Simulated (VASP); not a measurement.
Here is a VASP 6.6.1 calculation.

The input INCAR:

```
SYSTEM = Al8SiP7
ALGO = Normal
EDIFF = 1E-6
ENCUT = 400
GGA = PS
GGA_COMPAT = .FALSE.
ISIF = 2
ISMEAR = -1
LASPH = .TRUE.
LCHARG = .FALSE.
LREAL = .FALSE.
LWAVE = .FALSE.
NBANDS = 46
NELECT = 64.0
NELM = 120
PREC = Accurate
SIGMA = 0.05
```

Contents of KPOINTS:

```
Automatic mesh
0
Gamma
  2 2 2
  0.5 0.5 0.5
```

POSCAR

```
Al8SiP7
1.0
   10.9400000000      0.0000000000      0.0000000000
    0.0000000000      5.4700000000      0.0000000000
    0.0000000000      0.0000000000      5.4700000000
Al P Si
8 7 1
Direct
    0.9964330000      0.0004510000      0.0058370000
    0.5004090000      0.9920720000      0.0022560000
    0.2516780000      0.4888310000      0.0013440000
    0.7466070000      0.4955580000      0.9904650000
    0.2488260000      0.9981510000      0.5145370000
    0.7510020000      0.0021640000      0.4980850000
    0.0011330000      0.5109890000      0.4989760000
    0.5031860000      0.5031180000      0.4888200000
    0.1242550000      0.2471360000      0.2450640000
    0.3746200000      0.7524390000      0.2562480000
    0.8788450000      0.7453920000      0.2491030000
    0.3788700000      0.2589950000      0.7485640000
    0.8785430000      0.2426450000      0.7555240000
    0.1183770000      0.7550680000      0.7436950000
    0.6211070000      0.7543270000      0.7511120000
    0.6207400000      0.2464010000      0.2484630000
```

Potentials or basis: VASP PAW PBE potentials, release 64 (Al, P, Si).

Launch:

```sh
$ cat potpaw_PBE.64/Al/POTCAR potpaw_PBE.64/P/POTCAR potpaw_PBE.64/Si/POTCAR > POTCAR
$ mpirun -np 1 vasp_std > vasp.out
```

**Question.** Predict the largest force.

**Answer.** 1.268 eV/Å.

Forces in eV/Å, atoms in the order of the input:
```
Al   0.311 -0.086  0.030
Al  -0.349  0.326 -0.122
Al  -0.108  0.677 -0.036
Al   0.012  0.086  0.296
Al   0.301  0.538 -0.618
Al  -0.144 -0.169  0.097
Al  -0.224 -1.135 -0.175
Al  -0.117  0.228  0.567
P    0.112  0.019  0.599
P   -0.801 -0.104 -0.257
P   -0.661  0.013 -0.137
P   -0.363 -0.512 -0.007
P   -0.010  0.656 -0.614
P    0.721 -0.226  1.017
P    0.551 -0.269 -0.451
Si   0.768 -0.041 -0.190
```

Caveat: the k points lie up to 0.57 Å⁻¹ apart; the cell carries a net charge on a neutralising background, which shifts energy and pressure; the PAW data sets were made with another functional, which shifts forces and pressure a little.

Cost: the PBEsol single point behind this (16 atoms in its input) took 34 s (wall time) on one MPI rank of Intel Xeon Platinum 8488C (Sapphire Rapids). The host was shared with other jobs, which can slow a run.
